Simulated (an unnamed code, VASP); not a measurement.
## Sr2TlO3 in VASP and in the unnamed code

Contents of INCAR:

```
SYSTEM = Sr2TlO3
PREC     = Accurate       ! precision mode
ENCUT    = 600            ! plane-wave cutoff, eV
EDIFF    = 1E-6           ! SCF threshold, eV
ISMEAR   = 0              ! smearing method
SIGMA    = 0.1            ! smearing width, eV
LREAL    = .False.        ! projectors in reciprocal space
LASPH    = .True.         ! aspherical terms in the spheres
NELM     = 120            ! most SCF steps
ALGO     = Normal         ! electronic algorithm
ISIF     = 2              ! what is computed and relaxed
LWAVE    = .False.        ! write WAVECAR
LCHARG   = .False.        ! write CHGCAR
GGA      = PE             ! functional
NBANDS   = 63             ! bands
GGA_COMPAT= .False.
```

File KPOINTS:

```
regular mesh
0
Gamma
  6 6 1
  0 0 0
```

File POSCAR:

```
Sr2TlO3
1.0
    3.5847139770      0.0000000000      0.0000000000
   -1.7923569885      3.1044533694      0.0000000000
    0.0000000000      0.0000000000     20.6675691836
Sr Tl O
4 2 6
Direct
    0.3333333333      0.6666666667      0.9280000000
    0.6666666667      0.3333333333      0.4280000000
    0.6666666667      0.3333333333      0.0720000000
    0.3333333333      0.6666666667      0.5720000000
    0.0000000000      0.0000000000      0.2500000000
    0.0000000000      0.0000000000      0.7500000000
    0.0000000000      0.0000000000      0.5000000000
    0.0000000000      0.0000000000      0.0000000000
    0.3333333333      0.6666666667      0.3650000000
    0.6666666667      0.3333333333      0.8650000000
    0.6666666667      0.3333333333      0.6350000000
    0.3333333333      0.6666666667      0.1350000000
```

Input for the unnamed code:

```yaml
crystal:
  lattice:
    - [3.584713977, 0.0, 0.0]
    - [-1.7923569885, 3.1044533694, 0.0]
    - [0.0, 0.0, 20.6675691836]
  atoms:
    - { symbol: Sr, position: [0.3333333333, 0.6666666667, 0.928] }
    - { symbol: Sr, position: [0.6666666667, 0.3333333333, 0.428] }
    - { symbol: Sr, position: [0.6666666667, 0.3333333333, 0.072] }
    - { symbol: Sr, position: [0.3333333333, 0.6666666667, 0.572] }
    - { symbol: Tl, position: [0.0, 0.0, 0.25] }
    - { symbol: Tl, position: [0.0, 0.0, 0.75] }
    - { symbol: O, position: [0.0, 0.0, 0.5] }
    - { symbol: O, position: [0.0, 0.0, 0.0] }
    - { symbol: O, position: [0.3333333333, 0.6666666667, 0.365] }
    - { symbol: O, position: [0.6666666667, 0.3333333333, 0.865] }
    - { symbol: O, position: [0.6666666667, 0.3333333333, 0.635] }
    - { symbol: O, position: [0.3333333333, 0.6666666667, 0.135] }
basis:
  ecutwfc: 420
kpoints:
  mp_grid: { grid: [6, 6, 1] }
hamiltonian:
  xc: pbe
scf:
  occupations: { method: gaussian, width: 0.1 }
  lower_state_search: "off"
output:
  forces: true
  stress: true
  eigenvalues: true
```

Alike in both runs: task single point; functional PBE; k mesh 6 × 6 × 1; occupations gaussian, width 0.1 eV; no spin polarisation.

```csv
,VASP,unnamed code
version,VASP 6.6.1,unnamed code
potentials or method,"VASP PAW PBE potentials, release 64 (Sr_sv, Tl_d, O)","scalar-relativistic, plane waves, PAW"
plane-wave cutoff (eV),600,420
valence electrons in the cell,102,102
```

```tsv
	VASP	unnamed code	unnamed code less VASP
gap on the k mesh at the Fermi level (eV)	none	none	-
pressure (GPa)	2.5	2.2	-0.34
traceless stress, the component that is largest in VASP (GPa)	-6.39	-6.36	+0.032
rms of the force components (eV/Å)	0.355	0.348	-0.0068
```

Atom by atom the forces differ by 0.017 eV/Å (rms over components). A gap of «none» marks a metal or a gap that the smearing closes.

Neither program's run includes spin-orbit coupling.

Time and hardware:

- unnamed code: 6.8 s of wall time on 1 thread of an Arm Neoverse V1, started by `dft run input.yaml --threads 1 --pin off --max-ram 2560MiB --backend cpu --events-out ev --progress --plain --runs-dir out`.

Each time is that of a single run on a host shared with other jobs, which can slow it. A run may also have computed things that aren't shown. The unnamed code was a development build. These times show the scale of the cost.
